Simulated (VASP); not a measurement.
Set up this calculation in VASP 6.6.1, as the native input.

```yaml
Task: single point
Functional: PBE
Dispersion: D3(BJ)
Potentials_or_basis: VASP PAW PBE potentials, release 64 (C, O)
Cutoff: 520 eV
k_mesh: 1 × 1 × 1
Occupations: gaussian, width 0.005 eV
Spin: no spin polarisation
Dipole_correction: no
Further_INCAR_settings: ALGO = Normal; EDIFF = 1e-06; NBANDS = 12; ISYM = 0
```

The structure of CO lies in POSCAR:

```
CO
1.0
   15.0000000000      0.0000000000      0.0000000000
    0.0000000000     15.5000000000      0.0000000000
    0.0000000000      0.0000000000     16.0000000000
C O
1 1
Direct
    0.5018288959      0.4990307551      0.4645799185
    0.4981711041      0.5009692449      0.5354200815
```

These files were run (other wordings do the same):

INCAR

```
SYSTEM = CO
PREC = Accurate
ENCUT = 520
EDIFF = 1E-6
ISMEAR = 0
SIGMA = 0.005
LREAL = .False.
LASPH = .True.
NELM = 60
ALGO = Normal
ISIF = 2
LWAVE = .False.
LCHARG = .True.
GGA = PE
IVDW = 12
LELF = .True.
LVHAR = .True.
ISYM = 0
NBANDS = 12
```

KPOINTS

```
regular mesh
0
Gamma
  1 1 1
  0 0 0
```

Potentials or basis: VASP PAW PBE potentials, release 64 (C, O).

The run is started by

```sh
$ cat potpaw_PBE.64/C/POTCAR potpaw_PBE.64/O/POTCAR > POTCAR
$ mpirun -np 1 vasp_gam > vasp.out
```

It gave:

The largest force is 0.946 eV/Å and the gap between the frontier levels is 6.97 eV. The dispersion energy per atom is -0.006 eV.

Wall time 5.5 min on 1 thread of Oxide Virtual Turin-like Processor (shared host), peak memory 2.1 GiB.
